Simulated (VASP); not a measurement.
# Ga (Cmce) in VASP: single point with r2SCAN

Aim: the single point of Ga with r2SCAN.

Everything below comes from runs of VASP 6.6.1. Logs are shortened: lines on timing, memory, paths and dates and some standing lists are left out, and cuts for length are marked.

## Step 1: The cell of the first run

Symmetry: Cmce, No. 64, orthorhombic system. Conventional cell: a = 4.432 Å, b = 7.598 Å, c = 4.556 Å, α = 90.00°, β = 90.00°, γ = 90.00°. Ga (site symmetry m) has 7 Ga at 2.49 to 2.75 Å within 3.3 Å.

## Step 2: Single point, r2SCAN

File POSCAR:

```
Ga
1.0
    2.2160233300     -3.7989918400      0.0000000000
    2.2160233300      3.7989918400      0.0000000000
    0.0000000000      0.0000000000      4.5555035300
Ga
4
Direct
    0.6556957200      0.3443042800      0.4154013900
    0.8443042800      0.1556957200      0.9154013900
    0.3443042800      0.6556957200      0.5845986100
    0.1556957200      0.8443042800      0.0845986100
```

File INCAR.step1:

```
ALGO     = Normal         # electronic algorithm
EDIFF    = 1E-5           # SCF threshold, eV
ENCUT    = 550            # plane-wave cutoff, eV
GGA      = PE             # functional
GGA_COMPAT= False        
ISMEAR   = 0              # smearing method
LASPH    = True           # aspherical terms in the spheres
LCHARG   = False          # write CHGCAR
LREAL    = False          # projectors in reciprocal space
LWAVE    = True           # write WAVECAR
NBANDS   = 34             # bands
NELM     = 120            # most SCF steps
PREC     = Accurate       # precision mode
SIGMA    = 0.1            # smearing width, eV
```

File INCAR.step2:

```
ALGO     = Normal         # electronic algorithm
EDIFF    = 1E-6           # SCF threshold, eV
ENCUT    = 550            # plane-wave cutoff, eV
GGA_COMPAT= False        
ISIF     = 2              # what is computed and relaxed
ISMEAR   = 0              # smearing method
ISTART   = 1            
LASPH    = True           # aspherical terms in the spheres
LCHARG   = False          # write CHGCAR
LMIXTAU  = True         
LREAL    = False          # projectors in reciprocal space
LWAVE    = False          # write WAVECAR
METAGGA  = R2SCAN         # meta-GGA
NBANDS   = 34             # bands
NELM     = 120            # most SCF steps
PREC     = Accurate       # precision mode
SIGMA    = 0.1            # smearing width, eV
```

File KPOINTS:

```
k-points
0
Gamma
  6 6 4
```

Potentials or basis: VASP PAW PBE potentials, release 64 (Ga_d).

Command:

```
$ cat potpaw_PBE.64/Ga_d/POTCAR > POTCAR
$ cp INCAR.step1 INCAR
$ mpirun -np 1 vasp_std > vasp.out
$ cp INCAR.step2 INCAR
$ mpirun -np 1 vasp_std > vasp.out
```

OUTCAR:

```text
EDIFF = 1E-6
   ENCUT = 550
   ISIF = 2
   ISMEAR = 0
   ISTART = 1
   LASPH = True
   LREAL = False
   METAGGA = R2SCAN
   NELM = 120
   PREC = Accurate

 ion  position               nearest neighbor table
   1  0.656  0.344  0.415-   3 2.49   4 2.68   4 2.68   2 2.69   2 2.69   3 2.75   3 2.75
   2  0.844  0.156  0.915-   4 2.49   3 2.68   3 2.68   1 2.69   1 2.69   4 2.75   4 2.75
   3  0.344  0.656  0.585-   1 2.49   2 2.68   2 2.68   4 2.69   4 2.69   1 2.75   1 2.75
   4  0.156  0.844  0.085-   2 2.49   1 2.68   1 2.68   3 2.69   3 2.69   2 2.75   2 2.75

  LATTYP: Found a base centered orthorhombic cell.
 ALAT       =     4.4320466600
 B/A-ratio  =     1.7143284498
 C/A-ratio  =     1.0278554987

  Lattice vectors:

 A1 = (   2.2160233300,  -3.7989918400,   0.0000000000)
 A2 = (   2.2160233300,   3.7989918400,   0.0000000000)
 A3 = (   0.0000000000,   0.0000000000,   4.5555035300)

Analysis of symmetry for initial positions (statically):
=====================================================================
 Subroutine PRICEL returns:
 Original cell was already a primitive cell.

 Routine SETGRP: Setting up the symmetry group for a
 base centered orthorhombic supercell.

 Subroutine GETGRP returns: Found  8 space group operations
 (whereof  4 operations were pure point group operations)
 out of a pool of  8 trial point group operations.

The static configuration has the point symmetry C_2h.
 The point group associated with its full space group is D_2h.

Analysis of symmetry for dynamics (positions and initial velocities):
=====================================================================
 Subroutine PRICEL returns:
 Original cell was already a primitive cell.

 Routine SETGRP: Setting up the symmetry group for a
 base centered orthorhombic supercell.

 Subroutine GETGRP returns: Found  8 space group operations
 (whereof  4 operations were pure point group operations)
 out of a pool of  8 trial point group operations.

The dynamic configuration has the point symmetry C_2h.
 The point group associated with its full space group is D_2h.

 Subroutine INISYM returns: Found  8 space group operations
 (whereof  4 operations are pure point group operations),
 and found     1 'primitive' translations

----------------------------------------------------------------------------------------

                                     Primitive cell

  volume of cell :      76.7024

  direct lattice vectors                    reciprocal lattice vectors
     2.216023330 -3.798991840  0.000000000     0.225629394 -0.131613865  0.000000000
     2.216023330  3.798991840  0.000000000     0.225629394  0.131613865  0.000000000
     0.000000000  0.000000000  4.555503530     0.000000000  0.000000000  0.219514702

  length of vectors
     4.398078944  4.398078944  4.555503530     0.261210323  0.261210323  0.219514702

  position of ions in fractional coordinates (direct lattice)
     0.655695720  0.344304280  0.415401390
     0.844304280  0.155695720  0.915401390
     0.344304280  0.655695720  0.584598610
     0.155695720  0.844304280  0.084598610

  ion indices of the primitive-cell ions
   primitive index   ion index
                 1           1
                 2           2
                 3           3
                 4           4

----------------------------------------------------------------------------------------

 KPOINTS: k-points

Automatic generation of k-mesh.
 Grid dimensions read from file:
 generate k-points for:    6    6    4

 Generating k-lattice:

  Cartesian coordinates                     Fractional coordinates (reciprocal lattice)
     0.037604899 -0.021935644  0.000000000     0.166666667  0.000000000  0.000000000
     0.037604899  0.021935644  0.000000000     0.000000000  0.166666667  0.000000000
     0.000000000  0.000000000  0.054878676     0.000000000  0.000000000  0.250000000

  Length of vectors
     0.043535054  0.043535054  0.054878676

  Shift w.r.t. Gamma in fractional coordinates (k-lattice)
     0.000000000  0.000000000  0.000000000

 Subroutine IBZKPT returns following result:
 ===========================================

 Found     39 irreducible k-points:

 Following reciprocal coordinates:
            Coordinates               Weight
  0.000000  0.000000  0.000000      1.000000
  0.166667  0.000000  0.000000      4.000000
  0.333333  0.000000  0.000000      4.000000
  0.500000  0.000000  0.000000      2.000000
  0.166667  0.166667  0.000000      2.000000
  0.333333  0.166667  0.000000      4.000000
[... 16 lines left out ...]
  0.333333  0.333333  0.250000      4.000000
  0.500000  0.333333  0.250000      8.000000
 [... further k-points ...]
   k-points           NKPTS =     39   k-points in BZ     NKDIM =     39   number of bands    NBANDS=     34
   number of dos      NEDOS =    301   number of ions     NIONS =      4
   total plane-waves  NPLWV =  46656
   dimension x,y,z NGX =    36 NGY =   36 NGZ =   36
   dimension x,y,z NGXF=    72 NGYF=   72 NGZF=   72
   ions per type =               4
   NGX,Y,Z   is equivalent  to a cutoff of  13.61, 13.61, 13.14 a.u.
   NGXF,Y,Z  is equivalent  to a cutoff of  27.22, 27.22, 26.28 a.u.
 SYSTEM =  unknown system
   PREC   = accura    normal or accurate (medium, high low for compatibility)
   ISTART =      1    job   : 0-new  1-cont  2-samecut
   ICHARG =      0    charge: 1-file 2-atom 10-const
   ISPIN  =      1    spin polarized calculation?
   LNONCOLLINEAR =      F non collinear calculations
   LSORBIT =      F    spin-orbit coupling
   LASPH  =      T    aspherical Exc in radial PAW
   ENCUT  =  550.0 eV  40.42 Ry    6.36 a.u.   8.41  8.41  8.71*2*pi/ulx,y,z
   NELM   =    120;   NELMIN=  2; NELMDL=  0     # of ELM steps
   EDIFF  = 0.1E-05   stopping-criterion for ELM
   LREAL  =      F    real-space projection
   EDIFFG = 0.1E-04   stopping-criterion for IOM
   NSW    =      0    number of steps for IOM
   IBRION =     -1    ionic relax: 0-MD 1-quasi-New 2-CG
   NFREE  =      0    steps in history (QN), initial steepest desc. (CG)
   ISIF   =      2    stress and relaxation
   ISYM   =      2    0-nonsym 1-usesym 2-fastsym
   POTIM  = 0.5000    time-step for ionic-motion
   TEBEG  =    0.0;   TEEND  =   0.0 temperature during run
   PSTRESS=    0.0 pullay stress
   NELECT =      52.0000    total number of electrons
   NUPDOWN=      -1.0000    fix difference up-down
   EMIN   =  10.00;   EMAX   =-10.00  energy-range for DOS
   EFERMI =   0.00;   METHOD = LEGACY
   ISMEAR =     0;   SIGMA  =   0.10  broadening in eV -4-tet -1-fermi 0-gaus
   EFERMI_NEDOS =   21; number of points for ismear=-14 and -15
   IALGO  =     38    algorithm
   IMIX   =      4    mixing-type and parameters
     AMIX     =   0.40;   BMIX     =  1.00
     AMIX_MAG =   1.60;   BMIX_MAG =  1.00
  volume/ion in A,a.u.               =      19.18       129.40
  Fermi-wavevector in a.u.,A,eV,Ry     =   1.438157  2.717722 28.140864  2.068295
  Thomas-Fermi vector in A             =   2.557155
   LORBIT       =      0    0 simple, 1 ext, 2 COOP (PROOUT), +10 PAW based schemes
   METAGGA = R2SCAN    functional components
   LHFCALC =     F    Hartree Fock is set to
   AEXX    =    0.0000 exact exchange contribution
   IVDW    =     0    specifies the selected vdW correction
   LEPSILON=     F    determine dielectric tensor
   LRPA    =     F    only Hartree local field effects (RPA)
 non-spin polarized calculation
 Gauss-broadening in eV      SIGMA  =   0.10
  energy-cutoff  :      550.00
  volume of cell :       76.70
 maximum number of plane-waves:      2290
 NGX is ok and might be reduce to    36

 number of electron      52.0000028 magnetization

 Free energy of the ion-electron system (eV)
  ---------------------------------------------------
  ext. energy  EPLUGINS =         0.00000000
  ---------------------------------------------------
  free energy    TOTEN  =       -45.82926889 eV

  energy without entropy =      -45.82607177  energy(sigma->0) =      -45.82767033

 E-fermi :   5.0802     XC(G=0): -11.7728

 val. band max:        5.0715587814   @ k =  -0.3333   0.1667   0.0000
 cond. band min:       5.1135434588   @ k =   0.0000   0.0000   0.5000
 fundamental gap:      0.0419846774
 Fermi energy:         5.0802400924

 k-point     1 :       0.0000    0.0000    0.0000
  band No.  band energies     occupation
      1     -10.6126      2.00000
      2     -10.5967      2.00000
      3     -10.5539      2.00000
      4     -10.5430      2.00000
      5     -10.5357      2.00000
      6     -10.5046      2.00000
[... 26 lines left out ...]
     33      12.2142      0.00000
     34      12.9142      0.00000

 k-point     2 :       0.1667    0.0000    0.0000
  band No.  band energies     occupation
      1     -10.6167      2.00000
      2     -10.5840      2.00000
      3     -10.5655      2.00000
      4     -10.5531      2.00000
      5     -10.5136      2.00000
      6     -10.4938      2.00000
[... 26 lines left out ...]
     33      11.9823      0.00000
     34      12.8892      0.00000

 k-point     3 :       0.3333    0.0000    0.0000
  band No.  band energies     occupation
      1     -10.6130      2.00000
      2     -10.5781      2.00000
      3     -10.5776      2.00000
      4     -10.5467      2.00000
      5     -10.5072      2.00000
      6     -10.5069      2.00000
[... 26 lines left out ...]
     33      11.3209      0.00000
     34      12.9498      0.00000
[... 704 lines left out ...]
 k-point    23 :       0.3333    0.3333    0.2500
  band No.  band energies     occupation
      1     -10.6527      2.00000
      2     -10.6042      2.00000
      3     -10.5839      2.00000
      4     -10.5343      2.00000
      5     -10.5152      2.00000
      6     -10.4808      2.00000
[... 26 lines left out ...]
     33      13.3162      0.00000
     34      13.4941      0.00000

 k-point    24 :       0.5000    0.3333    0.2500
  band No.  band energies     occupation
      1     -10.6486      2.00000
      2     -10.6041      2.00000
      3     -10.5767      2.00000
      4     -10.5489      2.00000
      5     -10.5295      2.00000
      6     -10.5069      2.00000
[... 26 lines left out ...]
     33      13.3741      0.00000
     34      14.4964      0.00000

 [... further k-points ...]

------------------------ aborting loop because EDIFF is reached ----------------------------------------

  FORCE on cell =-STRESS in cart. coord.  units (eV):
  Direction    XX          YY          ZZ          XY          YZ          ZX
  --------------------------------------------------------------------------------------
  -------------------------------------------------------------------------------------
  Total        0.2645834     -0.0057082     -0.2138504      0.0000000      0.0000000      0.0000000
  in kB        5.5266776     -0.1192351     -4.4669545      0.0000000      0.0000000      0.0000000
  external PRESSURE =       0.3134960 kB  Pullay stress =       0.0000000 kB

 VOLUME and BASIS-vectors are now :
 -----------------------------------------------------------------------------
  energy-cutoff  :      550.00
  volume of cell :       76.70
      direct lattice vectors                 reciprocal lattice vectors
     2.216023330 -3.798991840  0.000000000     0.225629394 -0.131613865  0.000000000
     2.216023330  3.798991840  0.000000000     0.225629394  0.131613865  0.000000000
     0.000000000  0.000000000  4.555503530     0.000000000  0.000000000  0.219514702

 POSITION                                       TOTAL-FORCE (eV/Angst)
 -----------------------------------------------------------------------------------
      2.21602     -1.18297      1.89236         0.000000     -0.017173     -0.024325
      2.21602     -2.61602      4.17011         0.000000      0.017173     -0.024325
      2.21602      1.18297      2.66314         0.000000      0.017173      0.024325
      2.21602      2.61602      0.38539         0.000000     -0.017173      0.024325
 -----------------------------------------------------------------------------------
    total drift:                                0.000000     -0.000000      0.000000

  FREE ENERGIE OF THE ION-ELECTRON SYSTEM (eV)
  ---------------------------------------------------
  free  energy   TOTEN  =       -45.8292688916 eV

  energy  without entropy=      -45.8260717658  energy(sigma->0) =      -45.82767033
```

Run time: 4.2 min. Hardware: 1 thread of Intel Xeon 8481C, shared host; peak memory 0.26 GiB.

Results:

```
Free energy            : -45.8293 eV
Pressure               : 0.0 GPa
Largest force          : 0.030 eV/Å
Band gap on the k mesh : zero (bands 26 and 27 overlap by 0.99 eV)
```

Forces in eV/Å, atoms in the order of the input:
```
Ga   0.000 -0.017 -0.024
Ga   0.000  0.017 -0.024
Ga   0.000  0.017  0.024
Ga   0.000 -0.017  0.024
```

Caveat: the PAW data sets were made with another functional, which shifts forces and pressure a little.

The gap in the log of VASP goes by the Fermi energy; the results here count the filled bands.